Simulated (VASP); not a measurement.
Input of a VASP 6.6.1 run:

File INCAR:

```
PREC = Accurate
ENCUT = 500
EDIFF = 1E-6
ISMEAR = -1
SIGMA = 0.05
LREAL = False
LASPH = True
NELM = 120
ALGO = Normal
ISIF = 2
LWAVE = False
LCHARG = False
GGA = B5
ALDAX = 1.0
AGGAX = 1.0
AGGAC = 1.0
ALDAC = 0.0
NBANDS = 11
GGA_COMPAT = False
```

The input KPOINTS:

```
regular mesh
0
Gamma
  8 8 8
```

File POSCAR:

```
AlAs
1.0
    0.0000000000      2.8491449171      2.8491449171
    2.8491449171      0.0000000000      2.8491449171
    2.8491449171      2.8491449171      0.0000000000
As Al
1 1
Direct
    0.7500000000      0.7500000000      0.7500000000
    0.0000000000      0.0000000000      0.0000000000
```

Potentials or basis: VASP PAW PBE potentials, release 64 (As, Al).

Launch:

```console
$ cat potpaw_PBE.64/As/POTCAR potpaw_PBE.64/Al/POTCAR > POTCAR
$ mpirun -np 1 vasp_std > vasp.out
```

Estimate the pressure.

3.8 GPa.

Predict the band gap on the k mesh.

1.72 eV, indirect (least direct gap 1.95 eV).

Caveat: the PAW data sets were made with another functional, which shifts forces and pressure a little. BLYP gaps usually lie below the measured ones, often by a third to a half.

Run time: the BLYP single point behind this (2 atoms in its input) took 27 s of wall time on one MPI rank of Intel Xeon Platinum 8488C (Sapphire Rapids). The host was shared with other jobs.
